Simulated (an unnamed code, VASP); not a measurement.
Two plane-wave programs on Al

```xyz
2
Lattice="2.8733 0.0000 0.0000 -1.4367 2.4884 0.0000 0.0000 0.0000 4.6335" Properties=species:S:1:pos:R:3 pbc="T T T"
Al    0.0000    1.6589    1.1584
Al    1.4367    0.8295    3.4752
```

Alike in both runs: task single point; functional LDA; k mesh 14 × 14 × 8; occupations fermi-dirac, width 0.1 eV; no spin polarisation.

|  | VASP | unnamed code |
| --- | --- | --- |
| version | VASP 6.6.1 | unnamed code |
| potentials or method | VASP PAW LDA potentials, release 64 (Al), cutoff 520 eV | plane waves (420 eV) with PAW, scalar-relativistic |
| valence electrons in the cell | 6 | 6 |

VASP gave:

```
pressure (GPa)                                                : -2.8
traceless stress, the component that is largest in VASP (GPa) : 1.03
```

Q: What did the unnamed code give for the same quantities?

A: Pressure (GPa): -2.9; traceless stress, the component that is largest in VASP (GPa): 1.01.

LDA's correlation is that of Perdew and Zunger in VASP and of Perdew and Wang (1992) in the unnamed code.

Run times:

|  | VASP | unnamed code |
| --- | --- | --- |
| wall time | not given | 0.7 s |
| run on | 1 core | 2 threads |
| processor | Intel Xeon 6975P-C | Arm Neoverse V2 |
| launch command | `mpirun -np 1 vasp_std > vasp.out` | not recorded |

Each run was timed once on a host shared with other jobs, which can slow it. A time includes anything else that the run computed. The unnamed code was a development build.
